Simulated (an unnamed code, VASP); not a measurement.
## Al5CrN6 in VASP and in the unnamed code

```xyz
12
Lattice="2.8920 0.0000 0.0000 -1.4460 2.5045 0.0000 0.0000 0.0000 14.1870" Properties=species:S:1:pos:R:3 pbc="T T T"
Al    0.0000    1.6697   11.7944
Al    1.4460    0.8348    9.4424
Al    0.0000    0.0000    7.0935
Al    0.0000    1.6697    4.7446
Al    1.4460    0.8348    2.3926
Cr    0.0000    0.0000    0.0000
N     0.0000    0.0000   10.6157
N     0.0000    1.6697    8.2678
N     1.4460    0.8348    5.9192
N     0.0000    0.0000    3.5713
N     0.0000    1.6697    1.2441
N     1.4460    0.8348   12.9429
```

Alike in both runs: functional PBE; k mesh 6 × 6 × 1; occupations gaussian, width 0.1 eV; collinear spin.

The unnamed code relaxed the structure, and its values are those at the end. VASP's run is a single point on that final structure, the one shown.

```csv
,VASP,unnamed code
version,VASP 6.6.1,unnamed code
potentials or method,"VASP PAW PBE potentials, release 64 (Al, Cr_pv, N)","scalar-relativistic, plane waves, PAW"
plane-wave cutoff (eV),600,420
valence electrons in the cell,57,59
```

```tsv
	VASP	unnamed code	unnamed code less VASP
gap on the k mesh at the Fermi level (eV)	none	none	-
pressure (GPa)	-4.0	0.0	+3.95
rms of the force components (eV/Å)	0.079	0.001	-0.0782
net moment per atom (μB)	0.11	0.24	+0.132
size of the moment on the site where the two differ most (μB)	1.24	2.33	+1.085
```

The net moments are unlike, so the other rows may belong to different states. Site moments also hang on the region over which each program counts them. A gap of «none» marks a metal or a gap that the smearing closes. VASP's potentials hold 57 valence electrons a cell and the unnamed code's 59, so a difference there can come from the potentials and not from the codes.

The k mesh is coarse, so the values compare programs but aren't converged.

Time and hardware:

|  | VASP | unnamed code |
| --- | --- | --- |
| wall time | not given | 167 s |
| run on | 1 core | 1 thread |
| processor | virtual AMD Turin | Intel Xeon at 2.5 GHz (Skylake/Cascade Lake) |
| launch command | `mpirun -np 1 vasp_std > vasp.out` | `dft run input.yaml --threads 1 --pin off --max-ram 2560MiB --backend cpu --events-out ev --progress --plain --runs-dir out` |

Each run was timed once on a host shared with other jobs, which can slow it. The unnamed code's time covers its whole relaxation, of 9 steps. The unnamed code was a development build. These times show the scale of the cost.
